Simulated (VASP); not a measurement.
# W16F (a cell with a defect) in VASP: single point with PBE

Aim: the single point of W16F (a cell with a defect) with PBE.

Program: VASP 6.6.1. These are calculated values, not measurements. Logs are shortened: lines on timing, memory, paths and dates and some standing lists are left out, and cuts for length are marked.

### 1 The cell of the first run

The cell holds a defect, 17 atoms: a = 6.320 Å, b = 6.320 Å, c = 6.320 Å, α = 90.00°, β = 90.00°, γ = 90.00°.

### 2 Single point, PBE

File INCAR:

```
SYSTEM = W16F
PREC = Accurate ; ENCUT = 520
EDIFF = 1E-6 ; ISMEAR = -1
SIGMA = 0.15 ; LREAL = .FALSE.
LASPH = .TRUE. ; NELM = 120
ALGO = Normal ; ISIF = 2
LWAVE = .FALSE. ; LCHARG = .FALSE.
GGA = PE ; NBANDS = 130
GGA_COMPAT = .FALSE.
```

File KPOINTS:

```
regular mesh
0
G
  2 2 2
  0 0 0
```

File POSCAR:

```
W16F
1.0
    6.3200000000      0.0000000000      0.0000000000
    0.0000000000      6.3200000000      0.0000000000
    0.0000000000      0.0000000000      6.3200000000
W F
16 1
Direct
    0.0415506329      0.0092879747      0.0329113924
    0.4559335443      0.0152215190      0.0164398734
    0.0003797468      0.5156645570      0.0272151899
    0.0190031646     -0.0089082278      0.5070569620
    0.2595094937      0.2987816456      0.2636550633
    0.4936708861      0.5313449367     -0.0060284810
    0.5331329114      0.0257436709      0.4963291139
    0.7771677215      0.2671518987      0.2737658228
   -0.0044620253      0.5113291139      0.4996202532
    0.2440822785      0.7468037975      0.2738924051
    0.2553955696      0.2900632911      0.7465189873
    0.4844303797      0.5240348101      0.5106645570
    0.7574050633      0.7600474684      0.2524367089
    0.7665506329      0.3154905063      0.7598417722
    0.2550000000      0.7748734177      0.7529746835
    0.7383227848      0.7583069620      0.7494936709
    0.7481012658      0.0562183544      0.9021993671
```

Potentials or basis: VASP PAW PBE potentials, release 64 (W_sv, F).

Started as:

```sh
> cat potpaw_PBE.64/W_sv/POTCAR potpaw_PBE.64/F/POTCAR > POTCAR
> mpirun -np 1 vasp_std > vasp.out
```

OUTCAR:

```text
SYSTEM = W16F
   PREC = Accurate
   ENCUT = 520
   EDIFF = 1E-6
   ISMEAR = -1
   LREAL = .FALSE.
   LASPH = .TRUE.
   NELM = 120
   ISIF = 2
   GGA = PE

 ion  position               nearest neighbor table
   1  0.042  0.009  0.033-  17 2.05  10 2.59   2 2.62  15 2.67   5 2.72  13 2.76   8 2.79  11 2.87
                             4 3.00  16 3.07  14 3.12   3 3.13   3 3.21   4 3.33
   2  0.456  0.015  0.016-  17 2.00  15 2.59   1 2.62   5 2.68  10 2.71  11 2.74  13 2.91  16 2.94
                             8 3.05   6 3.07   7 3.07  14 3.18   6 3.27   7 3.32
   3  0.000  0.516  0.027-  14 2.58  13 2.60   5 2.61   8 2.62  10 2.63  11 2.79  16 2.86  15 2.88
                             9 2.99   6 3.13   1 3.13   6 3.21   1 3.21   9 3.33
   4  0.019  0.991  0.507-  15 2.55  10 2.56  13 2.73   8 2.75  16 2.77  11 2.84   5 2.91   1 3.00
                             9 3.04  14 3.05   7 3.08   7 3.26   9 3.29   1 3.33
   5  0.260  0.299  0.264-  12 2.55   3 2.61   9 2.61   2 2.68   6 2.69   1 2.72  10 2.83   7 2.85
                             4 2.91  11 3.05   8 3.06  11 3.27   8 3.28  10 3.49
   6  0.494  0.531  0.994-  16 2.61  15 2.64  14 2.65  11 2.65   5 2.69  10 2.73  13 2.75   8 3.02
                            12 3.06   2 3.07   3 3.13   3 3.21  12 3.27   2 3.27
   7  0.533  0.026  0.496-   8 2.59  16 2.66  13 2.68   5 2.85  15 2.87  14 2.88  11 2.89  10 2.90
                             2 3.07   4 3.08  12 3.17  12 3.19   4 3.26   2 3.32
   8  0.777  0.267  0.274-   9 2.51   7 2.59   3 2.62   4 2.75   1 2.79  12 2.88   6 3.02   2 3.05
                             5 3.06  14 3.09  13 3.12  13 3.21  14 3.26   5 3.28
   9  0.996  0.511  0.500-   8 2.51  14 2.52  10 2.59   5 2.61  11 2.66  13 2.68  16 2.75  15 2.83
                             3 2.99   4 3.04  12 3.09  12 3.23   4 3.29   3 3.33
  10  0.244  0.747  0.274-  12 2.56   4 2.56   1 2.59   9 2.59   3 2.63   2 2.71   6 2.73   5 2.83
                             7 2.90  15 3.03  13 3.08  13 3.25  15 3.30   5 3.49
  11  0.255  0.290  0.747-  12 2.55   6 2.65   9 2.66   2 2.74   3 2.79   4 2.84   1 2.87   7 2.89
                             5 3.05  15 3.06  14 3.09  14 3.24  15 3.26   5 3.27
  12  0.484  0.524  0.511-   5 2.55  11 2.55  10 2.56  15 2.64  16 2.65  14 2.72  13 2.80   8 2.88
                             6 3.06   9 3.09   7 3.17   7 3.19   9 3.23   6 3.27
  13  0.757  0.760  0.252-   3 2.60   9 2.68   7 2.68   4 2.73   6 2.75   1 2.76  12 2.80   2 2.91
                            10 3.08   8 3.12  16 3.14  16 3.18   8 3.21  10 3.25
  14  0.767  0.315  0.760-  17 1.87   9 2.52   3 2.58   6 2.65  12 2.72  16 2.81   7 2.88   4 3.05
                             8 3.09  11 3.09   1 3.12   2 3.18  11 3.24   8 3.26
  15  0.255  0.775  0.753-   4 2.55   2 2.59  12 2.64   6 2.64   1 2.67   9 2.83   7 2.87   3 2.88
                            10 3.03  16 3.06  11 3.06  11 3.26  16 3.27  10 3.30
  16  0.738  0.758  0.749-  17 2.12   6 2.61  12 2.65   7 2.66   9 2.75   4 2.77  14 2.81   3 2.86
                             2 2.94  15 3.06   1 3.07  13 3.14  13 3.18  15 3.27
  17  0.748  0.056  0.902-  14 1.87   2 2.00   1 2.05  16 2.12

  LATTYP: Found a simple cubic cell.
 ALAT       =     6.3200000000

  Lattice vectors:

 A1 = (   6.3200000000,   0.0000000000,   0.0000000000)
 A2 = (   0.0000000000,   6.3200000000,   0.0000000000)
 A3 = (   0.0000000000,   0.0000000000,   6.3200000000)

Analysis of symmetry for initial positions (statically):
=====================================================================
 Subroutine PRICEL returns:
 Original cell was already a primitive cell.

 Routine SETGRP: Setting up the symmetry group for a
 simple cubic supercell.

 Subroutine GETGRP returns: Found  1 space group operations
 (whereof  1 operations were pure point group operations)
 out of a pool of 48 trial point group operations.

The static configuration has the point symmetry C_1 .

Analysis of symmetry for dynamics (positions and initial velocities):
=====================================================================
 Subroutine PRICEL returns:
 Original cell was already a primitive cell.

 Routine SETGRP: Setting up the symmetry group for a
 simple cubic supercell.

 Subroutine GETGRP returns: Found  1 space group operations
 (whereof  1 operations were pure point group operations)
 out of a pool of 48 trial point group operations.

The dynamic configuration has the point symmetry C_1 .

 Subroutine INISYM returns: Found  1 space group operations
 (whereof  1 operations are pure point group operations),
 and found     1 'primitive' translations

----------------------------------------------------------------------------------------

                                     Primitive cell

  volume of cell :     252.4360

  direct lattice vectors                    reciprocal lattice vectors
     6.320000000  0.000000000  0.000000000     0.158227848  0.000000000  0.000000000
[... 59 lines left out ...]

  Length of vectors
     0.079113924  0.079113924  0.079113924

  Shift w.r.t. Gamma in fractional coordinates (k-lattice)
     0.000000000  0.000000000  0.000000000

 Subroutine IBZKPT returns following result:
 ===========================================

 Found      8 irreducible k-points:

 Following reciprocal coordinates:
            Coordinates               Weight
  0.000000  0.000000  0.000000      1.000000
  0.500000  0.000000  0.000000      1.000000
  0.000000  0.500000  0.000000      1.000000
  0.000000  0.000000  0.500000      1.000000
  0.500000  0.500000  0.000000      1.000000
  0.000000  0.500000  0.500000      1.000000
  0.500000  0.000000  0.500000      1.000000
  0.500000  0.500000  0.500000      1.000000
   k-points           NKPTS =      8   k-points in BZ     NKDIM =      8   number of bands    NBANDS=    130
   number of dos      NEDOS =    301   number of ions     NIONS =     17
   total plane-waves  NPLWV = 110592
   dimension x,y,z NGX =    48 NGY =   48 NGZ =   48
   dimension x,y,z NGXF=    96 NGYF=   96 NGZF=   96
   ions per type =              16   1
   NGX,Y,Z   is equivalent  to a cutoff of  12.63, 12.63, 12.63 a.u.
   NGXF,Y,Z  is equivalent  to a cutoff of  25.25, 25.25, 25.25 a.u.
 SYSTEM =  W16F
   PREC   = accura    normal or accurate (medium, high low for compatibility)
   ISTART =      0    job   : 0-new  1-cont  2-samecut
   ICHARG =      2    charge: 1-file 2-atom 10-const
   ISPIN  =      1    spin polarized calculation?
   LNONCOLLINEAR =      F non collinear calculations
   LSORBIT =      F    spin-orbit coupling
   LASPH  =      T    aspherical Exc in radial PAW
   ENCUT  =  520.0 eV  38.22 Ry    6.18 a.u.  11.75 11.75 11.75*2*pi/ulx,y,z
   NELM   =    120;   NELMIN=  2; NELMDL= -5     # of ELM steps
   EDIFF  = 0.1E-05   stopping-criterion for ELM
   LREAL  =      F    real-space projection
   EDIFFG = 0.1E-04   stopping-criterion for IOM
   NSW    =      0    number of steps for IOM
   IBRION =     -1    ionic relax: 0-MD 1-quasi-New 2-CG
   NFREE  =      0    steps in history (QN), initial steepest desc. (CG)
   ISIF   =      2    stress and relaxation
   ISYM   =      2    0-nonsym 1-usesym 2-fastsym
   POTIM  = 0.5000    time-step for ionic-motion
   TEBEG  =    0.0;   TEEND  =   0.0 temperature during run
   PSTRESS=    0.0 pullay stress
   NELECT =     231.0000    total number of electrons
   NUPDOWN=      -1.0000    fix difference up-down
   EMIN   =  10.00;   EMAX   =-10.00  energy-range for DOS
   EFERMI =   0.00;   METHOD = LEGACY
   ISMEAR =    -1;   SIGMA  =   0.15  broadening in eV -4-tet -1-fermi 0-gaus
   EFERMI_NEDOS =   21; number of points for ismear=-14 and -15
   IALGO  =     38    algorithm
   IMIX   =      4    mixing-type and parameters
     AMIX     =   0.40;   BMIX     =  1.00
     AMIX_MAG =   1.60;   BMIX_MAG =  1.00
  volume/ion in A,a.u.               =      14.85       100.21
  Fermi-wavevector in a.u.,A,eV,Ry     =   1.589382  3.003497 34.370175  2.526137
  Thomas-Fermi vector in A             =   2.688240
   LORBIT       =      0    0 simple, 1 ext, 2 COOP (PROOUT), +10 PAW based schemes
   GGA     = PE    functional components
   LHFCALC =     F    Hartree Fock is set to
   AEXX    =    0.0000 exact exchange contribution
   IVDW    =     0    specifies the selected vdW correction
   LEPSILON=     F    determine dielectric tensor
   LRPA    =     F    only Hartree local field effects (RPA)
 non-spin polarized calculation
  energy-cutoff  :      520.00
  volume of cell :      252.44
 maximum number of plane-waves:      6859
 NGX is ok and might be reduce to    48

 number of electron     231.0000011 magnetization

 Free energy of the ion-electron system (eV)
  ---------------------------------------------------
  ext. energy  EPLUGINS =         0.00000000
  ---------------------------------------------------
  free energy    TOTEN  =      -202.95263921 eV

  energy without entropy =     -202.38721618  energy(sigma->0) =     -202.66992770

 E-fermi :  11.7829     XC(G=0): -13.7476

 val. band max:       11.6951331700   @ k =   0.0000   0.0000   0.0000
 cond. band min:      11.8298697071   @ k =   0.5000   0.0000   0.0000
 fundamental gap:      0.1347365370
 Fermi energy:        11.7828843989

 k-point     1 :       0.0000    0.0000    0.0000
  band No.  band energies     occupation
      1     -62.4061      2.00000
      2     -62.3599      2.00000
      3     -62.3355      2.00000
      4     -62.2708      2.00000
      5     -62.1700      2.00000
      6     -62.1170      2.00000
[... 1029 lines left out ...]
    126      13.9488      0.00000
    127      14.0108      0.00000
 [bands above 127 left out]

------------------------ aborting loop because EDIFF is reached ----------------------------------------

  FORCE on cell =-STRESS in cart. coord.  units (eV):
  Direction    XX          YY          ZZ          XY          YZ          ZX
  --------------------------------------------------------------------------------------
  -------------------------------------------------------------------------------------
  Total       41.0958940     44.2759744     39.7140084      1.4797322     -4.7367032      0.6900060
  in kB      260.8301433    281.0136885    252.0595003      9.3916625    -30.0632220      4.3793759
  external PRESSURE =     264.6344440 kB  Pullay stress =       0.0000000 kB

 VOLUME and BASIS-vectors are now :
 -----------------------------------------------------------------------------
  energy-cutoff  :      520.00
  volume of cell :      252.44
      direct lattice vectors                 reciprocal lattice vectors
     6.320000000  0.000000000  0.000000000     0.158227848  0.000000000  0.000000000
     0.000000000  6.320000000  0.000000000     0.000000000  0.158227848  0.000000000
     0.000000000  0.000000000  6.320000000     0.000000000  0.000000000  0.158227848

 POSITION                                       TOTAL-FORCE (eV/Angst)
 -----------------------------------------------------------------------------------
      0.26260      0.05870      0.20800        -1.088738      0.659289     -0.355215
      2.88150      0.09620      0.10390         0.948369      0.474051      1.514025
      0.00240      3.25900      0.17200         0.542660      0.792697     -2.424020
      0.12010      6.26370      3.20460        -0.951043      2.746811      0.364336
      1.64010      1.88830      1.66630         0.528926     -3.919678     -0.547310
      3.12000      3.35810      6.28190         0.654535     -0.987338      2.079205
[... 9 lines left out ...]
      4.66620      4.79250      4.73680         1.695006      0.243284     -0.027552
      4.72800      0.35530      5.70190         0.631513     -3.559627      0.884110
 -----------------------------------------------------------------------------------
    total drift:                               -0.001144      0.000077     -0.000378

  FREE ENERGIE OF THE ION-ELECTRON SYSTEM (eV)
  ---------------------------------------------------
  free  energy   TOTEN  =      -202.9526392130 eV

  energy  without entropy=     -202.3872161819  energy(sigma->0) =     -202.66992770
```

It took 9.8 min on 1 thread of Oxide Virtual Turin-like, shared host; peak memory 0.39 GiB.

What came out:

```yaml
Free_energy: -202.9526 eV
Pressure: 26.5 GPa
Largest_force: 3.993 eV/Å
Band_gap_on_the_k_mesh: zero (an odd number of electrons rules out a gap without spin polarisation)
```

Forces in eV/Å, atoms in the order of the input:
```
W   -1.089  0.659 -0.355
W    0.948  0.474  1.514
W    0.543  0.793 -2.424
W   -0.951  2.747  0.364
W    0.529 -3.920 -0.547
W    0.655 -0.987  2.079
W   -2.355 -0.076  0.104
W   -2.036 -0.323 -0.928
W    0.466  1.467  2.103
W    1.841  2.831 -1.502
W   -0.621 -1.949  0.917
W    2.978 -0.046 -0.574
W   -1.292  0.636  0.932
W   -1.025  1.684 -2.791
W   -0.916 -0.673  0.251
W    1.695  0.243 -0.028
F    0.632 -3.560  0.884
```

Caveat: the k points lie up to 0.50 Å⁻¹ apart, too coarse for converged energies and pressures of a metal; spin-orbit coupling is left out, which moves the levels of the heavy elements.

The gap in the log of VASP goes by the Fermi energy; the results here count the filled bands.